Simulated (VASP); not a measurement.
# BeH2O2 (P2_12_12_1) in VASP: relaxation of the atoms with r2SCAN

Aim: the relaxation of the atoms of BeH2O2 with r2SCAN.

Everything below comes from runs of VASP 6.6.1. Logs are shortened: lines on timing, memory, paths and dates and some standing lists are left out, and cuts for length are marked.

**1. The cell of the first run**

It takes space group P2_12_12_1 (No. 19, orthorhombic). Conventional cell: a = 4.534 Å, b = 4.625 Å, c = 7.038 Å, α = 90.00°, β = 90.00°, γ = 90.00°. Be (site symmetry 1) has 4 O at 1.60 to 1.65 Å and 3 H at 2.10 to 2.21 Å within 2.3 Å. Within 1.4 Å of H (site symmetry 1) lie 1 O at 1.02 Å. Within 1.3 Å of H (site symmetry 1) lie 1 O at 0.97 Å. O (site symmetry 1) has 1 H at 1.02 Å within 1.4 Å. Within 1.3 Å of O (site symmetry 1) lie 1 H at 0.97 Å.

**2. Relaxation of the atoms, r2SCAN**

Input file POSCAR:

```
BeH2O2
1.0
    4.5336000000      0.0000000000      0.0000000000
    0.0000000000      4.6255000000      0.0000000000
    0.0000000000      0.0000000000      7.0384000000
Be H O
4 8 8
Direct
    0.0302000000      0.7077000000      0.6261000000
    0.4698000000      0.2923000000      0.1261000000
    0.5302000000      0.7923000000      0.3739000000
    0.9698000000      0.2077000000      0.8739000000
    0.2670000000      0.0960000000      0.5983000000
    0.2330000000      0.9040000000      0.0983000000
    0.7670000000      0.4040000000      0.4017000000
    0.7330000000      0.5960000000      0.9017000000
    0.3520000000      0.4340000000      0.7780000000
    0.1480000000      0.5660000000      0.2780000000
    0.8520000000      0.0660000000      0.2220000000
    0.6480000000      0.9340000000      0.7220000000
    0.1930000000      0.1040000000      0.0413000000
    0.3070000000      0.8960000000      0.5413000000
    0.6930000000      0.3960000000      0.9587000000
    0.8070000000      0.6040000000      0.4587000000
    0.1520000000      0.4240000000      0.7294000000
    0.3480000000      0.5760000000      0.2294000000
    0.6520000000      0.0760000000      0.2706000000
    0.8480000000      0.9240000000      0.7706000000
```

Input file INCAR.step1:

```
SYSTEM = BeH2O2
ALGO     = Normal         ! electronic algorithm
EDIFF    = 1E-4           ! SCF threshold, eV
ENCUT    = 520            ! plane-wave cutoff, eV
GGA      = PE             ! functional
ISMEAR   = -1             ! smearing method
KPAR     = 4            
LASPH    = .True.         ! aspherical terms in the spheres
LCHARG   = .False.        ! write CHGCAR
LREAL    = Auto         
LWAVE    = .True.         ! write WAVECAR
NELM     = 80             ! most SCF steps
PREC     = Accurate       ! precision mode
SIGMA    = 0.02           ! smearing width, eV
```

Input file INCAR.step2:

```
SYSTEM = BeH2O2
ALGO     = Normal         ! electronic algorithm
EDIFF    = 1E-6           ! SCF threshold, eV
EDIFFG   = -0.02          ! ionic threshold
ENCUT    = 520            ! plane-wave cutoff, eV
IBRION   = 2              ! ionic algorithm
ISIF     = 2              ! what is computed and relaxed
ISMEAR   = -1             ! smearing method
ISTART   = 1            
KPAR     = 4            
LASPH    = .True.         ! aspherical terms in the spheres
LCHARG   = .False.        ! write CHGCAR
LMIXTAU  = .True.       
LREAL    = Auto         
LWAVE    = .False.        ! write WAVECAR
METAGGA  = R2SCAN         ! meta-GGA
NELM     = 80             ! most SCF steps
NSW      = 80             ! ionic steps
PREC     = Accurate       ! precision mode
SIGMA    = 0.02           ! smearing width, eV
```

Input file KPOINTS:

```
k-points
0
Gamma
  5 5 3
  0 0 0
```

Potentials or basis: VASP PAW PBE potentials, release 64 (Be, H, O).

Run with:

```
> cat potpaw_PBE.64/Be/POTCAR potpaw_PBE.64/H/POTCAR potpaw_PBE.64/O/POTCAR > POTCAR
> cp INCAR.step1 INCAR
> mpirun -np 4 vasp_std > vasp.out
> cp INCAR.step2 INCAR
> mpirun -np 4 vasp_std > vasp.out
```

OUTCAR:

```text
SYSTEM = BeH2O2
   EDIFF = 1E-6
   EDIFFG = -0.02
   ENCUT = 520
   IBRION = 2
   ISIF = 2
   ISMEAR = -1
   ISTART = 1
   LASPH = .True.
   LREAL = Auto
   METAGGA = R2SCAN
   NELM = 80
   NSW = 80
   PREC = Accurate

 ion  position               nearest neighbor table
   1  0.030  0.708  0.626-  17 1.60  16 1.63  14 1.64  20 1.65
   2  0.470  0.292  0.126-  18 1.60  15 1.63  13 1.64  19 1.65
   3  0.530  0.792  0.374-  19 1.60  14 1.63  16 1.64  18 1.65
   4  0.970  0.208  0.874-  20 1.60  13 1.63  15 1.64  17 1.65
   5  0.267  0.096  0.598-  14 1.02
   6  0.233  0.904  0.098-  13 1.02
   7  0.767  0.404  0.402-  16 1.02
   8  0.733  0.596  0.902-  15 1.02
   9  0.352  0.434  0.778-  17 0.97
  10  0.148  0.566  0.278-  18 0.97
  11  0.852  0.066  0.222-  19 0.97
  12  0.648  0.934  0.722-  20 0.97
  13  0.193  0.104  0.041-   6 1.02   4 1.63   2 1.64
  14  0.307  0.896  0.541-   5 1.02   3 1.63   1 1.64
  15  0.693  0.396  0.959-   8 1.02   2 1.63   4 1.64
  16  0.807  0.604  0.459-   7 1.02   1 1.63   3 1.64
  17  0.152  0.424  0.729-   9 0.97   1 1.60   4 1.65
  18  0.348  0.576  0.229-  10 0.97   2 1.60   3 1.65
  19  0.652  0.076  0.271-  11 0.97   3 1.60   2 1.65
  20  0.848  0.924  0.771-  12 0.97   4 1.60   1 1.65

  LATTYP: Found a simple orthorhombic cell.
 ALAT       =     4.5336000000
 B/A-ratio  =     1.0202708664
 C/A-ratio  =     1.5524969119

  Lattice vectors:

 A1 = (   4.5336000000,   0.0000000000,   0.0000000000)
 A2 = (   0.0000000000,   4.6255000000,   0.0000000000)
 A3 = (   0.0000000000,   0.0000000000,   7.0384000000)

Analysis of symmetry for initial positions (statically):
=====================================================================
 Subroutine PRICEL returns:
 Original cell was already a primitive cell.

 Routine SETGRP: Setting up the symmetry group for a
 simple orthorhombic supercell.

 Subroutine GETGRP returns: Found  4 space group operations
 (whereof  1 operations were pure point group operations)
 out of a pool of  8 trial point group operations.

The static configuration has the point symmetry C_1 .
 The point group associated with its full space group is D_2 .

Analysis of symmetry for dynamics (positions and initial velocities):
=====================================================================
 Subroutine PRICEL returns:
 Original cell was already a primitive cell.

 Routine SETGRP: Setting up the symmetry group for a
 simple orthorhombic supercell.

 Subroutine GETGRP returns: Found  4 space group operations
 (whereof  1 operations were pure point group operations)
 out of a pool of  8 trial point group operations.

The dynamic configuration has the point symmetry C_1 .
 The point group associated with its full space group is D_2 .

 Subroutine INISYM returns: Found  4 space group operations
 (whereof  1 operations are pure point group operations),
 and found     1 'primitive' translations

----------------------------------------------------------------------------------------

                                     Primitive cell

  volume of cell :     147.5964

  direct lattice vectors                    reciprocal lattice vectors
     4.533600000  0.000000000  0.000000000     0.220575260  0.000000000  0.000000000
     0.000000000  4.625500000  0.000000000     0.000000000  0.216192844  0.000000000
     0.000000000  0.000000000  7.038400000     0.000000000  0.000000000  0.142077745

  length of vectors
     4.533600000  4.625500000  7.038400000     0.220575260  0.216192844  0.142077745

  position of ions in fractional coordinates (direct lattice)
     0.030200000  0.707700000  0.626100000
     0.469800000  0.292300000  0.126100000
     0.530200000  0.792300000  0.373900000
     0.969800000  0.207700000  0.873900000
     0.267000000  0.096000000  0.598300000
     0.233000000  0.904000000  0.098300000
[... 12 lines left out ...]
     0.652000000  0.076000000  0.270600000
     0.848000000  0.924000000  0.770600000

  ion indices of the primitive-cell ions
   primitive index   ion index
                 1           1
                 2           2
                 3           3
                 4           4
                 5           5
                 6           6
[... 12 lines left out ...]
                19          19
                20          20

----------------------------------------------------------------------------------------

 KPOINTS: k-points

Automatic generation of k-mesh.
 Grid dimensions read from file:
 generate k-points for:    5    5    3

 Generating k-lattice:

  Cartesian coordinates                     Fractional coordinates (reciprocal lattice)
     0.044115052  0.000000000  0.000000000     0.200000000  0.000000000  0.000000000
     0.000000000  0.043238569  0.000000000     0.000000000  0.200000000  0.000000000
     0.000000000  0.000000000  0.047359248     0.000000000  0.000000000  0.333333333

  Length of vectors
     0.044115052  0.043238569  0.047359248

  Shift w.r.t. Gamma in fractional coordinates (k-lattice)
     0.000000000  0.000000000  0.000000000

 Subroutine IBZKPT returns following result:
 ===========================================

 Found     18 irreducible k-points:

 Following reciprocal coordinates:
            Coordinates               Weight
  0.000000  0.000000  0.000000      1.000000
  0.200000  0.000000  0.000000      2.000000
  0.400000  0.000000  0.000000      2.000000
  0.000000  0.200000  0.000000      2.000000
  0.200000  0.200000  0.000000      4.000000
  0.400000  0.200000  0.000000      4.000000
[... 10 lines left out ...]
  0.200000  0.400000  0.333333      8.000000
  0.400000  0.400000  0.333333      8.000000
   k-points           NKPTS =     18   k-points in BZ     NKDIM =     18   number of bands    NBANDS=     43
   number of dos      NEDOS =    301   number of ions     NIONS =     20
   total plane-waves  NPLWV =  69984
   dimension x,y,z NGX =    36 NGY =   36 NGZ =   54
   dimension x,y,z NGXF=    72 NGYF=   72 NGZF=  108
   ions per type =               4   8   8
   NGX,Y,Z   is equivalent  to a cutoff of  13.20, 12.94, 12.75 a.u.
   NGXF,Y,Z  is equivalent  to a cutoff of  26.40, 25.88, 25.51 a.u.
 SYSTEM =  BeH2O2
   PREC   = accura    normal or accurate (medium, high low for compatibility)
   ISTART =      1    job   : 0-new  1-cont  2-samecut
   ICHARG =      0    charge: 1-file 2-atom 10-const
   ISPIN  =      1    spin polarized calculation?
   LNONCOLLINEAR =      F non collinear calculations
   LSORBIT =      F    spin-orbit coupling
   LASPH  =      T    aspherical Exc in radial PAW
   ENCUT  =  520.0 eV  38.22 Ry    6.18 a.u.   8.43  8.60 13.09*2*pi/ulx,y,z
   NELM   =     80;   NELMIN=  2; NELMDL=  0     # of ELM steps
   EDIFF  = 0.1E-05   stopping-criterion for ELM
   LREAL  =      T    real-space projection
   EDIFFG = -.2E-01   stopping-criterion for IOM
   NSW    =     80    number of steps for IOM
   IBRION =      2    ionic relax: 0-MD 1-quasi-New 2-CG
   NFREE  =      1    steps in history (QN), initial steepest desc. (CG)
   ISIF   =      2    stress and relaxation
   ISYM   =      2    0-nonsym 1-usesym 2-fastsym
   POTIM  = 0.5000    time-step for ionic-motion
   TEBEG  =    0.0;   TEEND  =   0.0 temperature during run
   PSTRESS=    0.0 pullay stress
   NELECT =      64.0000    total number of electrons
   NUPDOWN=      -1.0000    fix difference up-down
   EMIN   =  10.00;   EMAX   =-10.00  energy-range for DOS
   EFERMI =   0.00;   METHOD = LEGACY
   ISMEAR =    -1;   SIGMA  =   0.02  broadening in eV -4-tet -1-fermi 0-gaus
   EFERMI_NEDOS =   21; number of points for ismear=-14 and -15
   IALGO  =     38    algorithm
   IMIX   =      4    mixing-type and parameters
     AMIX     =   0.40;   BMIX     =  1.00
     AMIX_MAG =   1.60;   BMIX_MAG =  1.00
  volume/ion in A,a.u.               =       7.38        49.80
  Fermi-wavevector in a.u.,A,eV,Ry     =   1.239109  2.341577 20.890268  1.535391
  Thomas-Fermi vector in A             =   2.373606
   LORBIT       =      0    0 simple, 1 ext, 2 COOP (PROOUT), +10 PAW based schemes
   METAGGA = R2SCAN    functional components
   LHFCALC =     F    Hartree Fock is set to
   AEXX    =    0.0000 exact exchange contribution
   IVDW    =     0    specifies the selected vdW correction
   LEPSILON=     F    determine dielectric tensor
   LRPA    =     F    only Hartree local field effects (RPA)
 conjugate gradient relaxation of ions
 non-spin polarized calculation
  energy-cutoff  :      520.00
  volume of cell :      147.60
 maximum number of plane-waves:      3991
 NGX is ok and might be reduce to    36
   NGX = 17   NGY = 17   NGZ = 27

--------------------------------------- Ionic step        1  -------------------------------------------

 number of electron      63.9999974 magnetization

 Free energy of the ion-electron system (eV)
  ---------------------------------------------------
  ext. energy  EPLUGINS =         0.00000000
  ---------------------------------------------------
  free energy    TOTEN  =      -128.76886402 eV

  energy without entropy =     -128.76886402  energy(sigma->0) =     -128.76886402

------------------------ aborting loop because EDIFF is reached ----------------------------------------

  FORCE on cell =-STRESS in cart. coord.  units (eV):
  Direction    XX          YY          ZZ          XY          YZ          ZX
  --------------------------------------------------------------------------------------
  -------------------------------------------------------------------------------------
  Total        0.9262921     -5.2464902     -1.9653342      0.0000000      0.0000000      0.0000000
  in kB       10.0550149    -56.9512971    -21.3339447      0.0000000      0.0000000      0.0000000
  external PRESSURE =     -22.7434090 kB  Pullay stress =       0.0000000 kB
[... 143 lines left out ...]
  FREE ENERGIE OF THE ION-ELECTRON SYSTEM (eV)
  ---------------------------------------------------
  free  energy   TOTEN  =      -129.0477611067 eV

  energy  without entropy=     -129.0477611067  energy(sigma->0) =     -129.04776111

[... ionic steps 4 to 30 ...]

--------------------------------------- Ionic step       31  -------------------------------------------

 number of electron      63.9999988 magnetization

------------------------ aborting loop because EDIFF is reached ----------------------------------------

  FORCE on cell =-STRESS in cart. coord.  units (eV):
  Direction    XX          YY          ZZ          XY          YZ          ZX
  --------------------------------------------------------------------------------------
  -------------------------------------------------------------------------------------
  Total       -1.5594444     -0.9522790     -1.4986502      0.0000000      0.0000000      0.0000000
  in kB      -16.9279613    -10.3371055    -16.2680324      0.0000000      0.0000000      0.0000000
  external PRESSURE =     -14.5110331 kB  Pullay stress =       0.0000000 kB
[... 93 lines left out ...]
  energy  without entropy=     -129.4000584852  energy(sigma->0) =     -129.40005849

--------------------------------------- Ionic step       33  -------------------------------------------

 number of electron      63.9999988 magnetization

 Free energy of the ion-electron system (eV)
  ---------------------------------------------------
  ext. energy  EPLUGINS =         0.00000000
  ---------------------------------------------------
  free energy    TOTEN  =      -129.40053193 eV

  energy without entropy =     -129.40053193  energy(sigma->0) =     -129.40053193

 E-fermi :  -0.3390     XC(G=0):  -9.7722

 val. band max:       -0.8104452672   @ k =   0.0000   0.0000   0.0000
 cond. band min:       5.3015992584   @ k =   0.0000   0.0000   0.0000
 fundamental gap:      6.1120445257
 Fermi energy:        -0.3390203954

 k-point     1 :       0.0000    0.0000    0.0000
  band No.  band energies     occupation
      1     -20.4717      2.00000
      2     -19.7716      2.00000
      3     -19.5727      2.00000
      4     -19.2045      2.00000
      5     -19.1653      2.00000
      6     -19.1484      2.00000
[... 864 lines left out ...]
  FREE ENERGIE OF THE ION-ELECTRON SYSTEM (eV)
  ---------------------------------------------------
  free  energy   TOTEN  =      -129.4005319301 eV

  energy  without entropy=     -129.4005319301  energy(sigma->0) =     -129.40053193

 reached required accuracy - stopping structural energy minimisation
```

Wall time 22 min (4 MPI ranks of Intel Xeon 6975P-C (Granite Rapids), shared host); peak memory 0.32 GiB.

What came out:

- Free energy: -129.4005 eV
- Energy gained by relaxing: 31.6 meV/atom
- Ionic steps: 33
- Pressure after relaxing: -1.6 GPa
- Largest force after relaxing: 0.015 eV/Å
- Band gap on the k mesh: 6.11 eV

Forces on the atoms (eV/Å):
```
Be   0.005 -0.006 -0.007
Be  -0.005  0.006 -0.007
Be   0.005  0.006  0.007
Be  -0.005 -0.006  0.007
H    0.011  0.003  0.003
H   -0.011 -0.003  0.003
H    0.011 -0.003 -0.003
H   -0.011  0.003 -0.003
H   -0.013 -0.006  0.002
H    0.013  0.006  0.002
H   -0.013  0.006 -0.002
H    0.013 -0.006 -0.002
O   -0.010  0.007  0.003
O    0.010 -0.007  0.003
O   -0.010 -0.007 -0.003
O    0.010  0.007 -0.003
O    0.002 -0.007  0.008
O   -0.002  0.007  0.008
O    0.002  0.007 -0.008
O   -0.002 -0.007 -0.008
```

The path:
| step | energy change (eV) | largest force (eV/Å) | pressure (GPa) |
| --- | --- | --- | --- |
| 1 | 0.0000 | 1.9935 | -2.27 |
| 2 | 1.6728 | 10.1402 | 9.49 |
| 3 | -0.2789 | 0.7648 | 0.16 |
| 4 | -0.2792 | 0.6929 | 0.05 |
| 5 | -0.4424 | 0.4257 | -0.86 |
| 6 | -0.4587 | 0.4914 | -1.24 |
| 7 | -0.5248 | 0.6217 | -0.67 |
| 8 | -0.5248 | 0.6160 | -0.68 |
| 9 | -0.5652 | 0.2836 | -2.04 |
| 10 | -0.5654 | 0.2911 | -2.14 |
| 11 | -0.5790 | 0.2403 | -2.05 |
| 12 | -0.5886 | 0.2415 | -1.90 |
| 13 | -0.5984 | 0.2181 | -2.47 |
| 14 | -0.5986 | 0.2307 | -2.54 |
| 15 | -0.6077 | 0.1721 | -2.38 |
| 16 | -0.6151 | 0.1712 | -2.05 |
| 17 | -0.6197 | 0.1140 | -1.99 |
| 18 | -0.6256 | 0.0962 | -1.77 |
| 19 | -0.6273 | 0.1217 | -1.47 |
| 20 | -0.6274 | 0.1360 | -1.44 |
| 21 | -0.6285 | 0.0907 | -1.42 |
| 22 | -0.6296 | 0.0480 | -1.40 |
| 23 | -0.6296 | 0.0379 | -1.40 |
| 24 | -0.6298 | 0.0331 | -1.41 |
| 25 | -0.6302 | 0.0377 | -1.46 |
| 26 | -0.6299 | 0.0986 | -1.55 |
| 27 | -0.6302 | 0.0537 | -1.48 |
| 28 | -0.6304 | 0.0369 | -1.47 |
| 29 | -0.6305 | 0.0375 | -1.46 |
| 30 | -0.6306 | 0.0425 | -1.43 |
| 31 | -0.6308 | 0.0348 | -1.45 |
| 32 | -0.6312 | 0.0252 | -1.50 |
| 33 | -0.6317 | 0.0147 | -1.59 |

Final structure:
```cif
data_structure
_symmetry_space_group_name_H-M 'P 1'
_symmetry_Int_Tables_number 1
_cell_length_a 4.5336
_cell_length_b 4.6255
_cell_length_c 7.0384
_cell_angle_alpha 90.000
_cell_angle_beta 90.000
_cell_angle_gamma 90.000
_cell_volume 147.60
loop_
_atom_site_label
_atom_site_type_symbol
_atom_site_fract_x
_atom_site_fract_y
_atom_site_fract_z
_atom_site_occupancy
Be1 Be 0.03621 0.69935 0.62596 1
Be2 Be 0.46379 0.30065 0.12596 1
Be3 Be 0.53621 0.80065 0.37404 1
Be4 Be 0.96379 0.19935 0.87404 1
H1 H 0.27060 0.09539 0.57043 1
H2 H 0.22940 0.90461 0.07043 1
H3 H 0.77060 0.40461 0.42957 1
H4 H 0.72940 0.59539 0.92957 1
H5 H 0.35589 0.42436 0.78239 1
H6 H 0.14411 0.57564 0.28239 1
H7 H 0.85589 0.07564 0.21761 1
H8 H 0.64411 0.92436 0.71761 1
O1 O 0.18359 0.10843 0.04959 1
O2 O 0.31641 0.89157 0.54959 1
O3 O 0.68359 0.39157 0.95041 1
O4 O 0.81641 0.60843 0.45041 1
O5 O 0.15780 0.40752 0.72863 1
O6 O 0.34220 0.59248 0.22863 1
O7 O 0.65780 0.09248 0.27137 1
O8 O 0.84220 0.90752 0.77137 1
```

Caveat: the PAW data sets were made with another functional, which shifts forces and pressure a little; an odd mesh through Γ misses points on the zone boundary, where band edges can lie.
